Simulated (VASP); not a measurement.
GaP, 4 atoms in the cell. The cell holds a slab with vacuum, 4 atoms: a = 3.881 Å, b = 3.881 Å, c = 18.294 Å, α = 90.00°, β = 90.00°, γ = 120.00°.  This cell differs from its parent crystal: layers slid over each other.

| Item | Value |
| --- | --- |
| Program | VASP 6.6.1 |
| Task | single point |
| Functional | PBE |
| Dispersion | D3(BJ) |
| Potentials or basis | VASP PAW PBE potentials, release 64 (Ga_d, P) |
| Cutoff | 400 eV |
| k mesh | 9 × 9 × 1 |
| Occupations | gaussian, width 0.05 eV |
| Spin | no spin polarisation |
| Dipole correction | yes |
| Further INCAR settings | ALGO = Normal; EDIFF = 1e-06; NBANDS = 26; NELMDL = -8 |

Potentials or basis: VASP PAW PBE potentials, release 64 (Ga_d, P).

The run is started by

```sh
$ cat potpaw_PBE.64/Ga_d/POTCAR potpaw_PBE.64/P/POTCAR > POTCAR
$ mpirun -np 1 vasp_std > vasp.out
```

Hardware: 1 thread of AMD EPYC 7R43 64-Core Processor (Zen 3), on a shared host.

Question: Estimate the wall time of this run.

Answer: Wall time 2.5 min on 1 thread of AMD EPYC 7R43 64-Core Processor (Zen 3) (shared host), peak memory 0.3 GiB. Counts: scf iterations 25, k points 25.
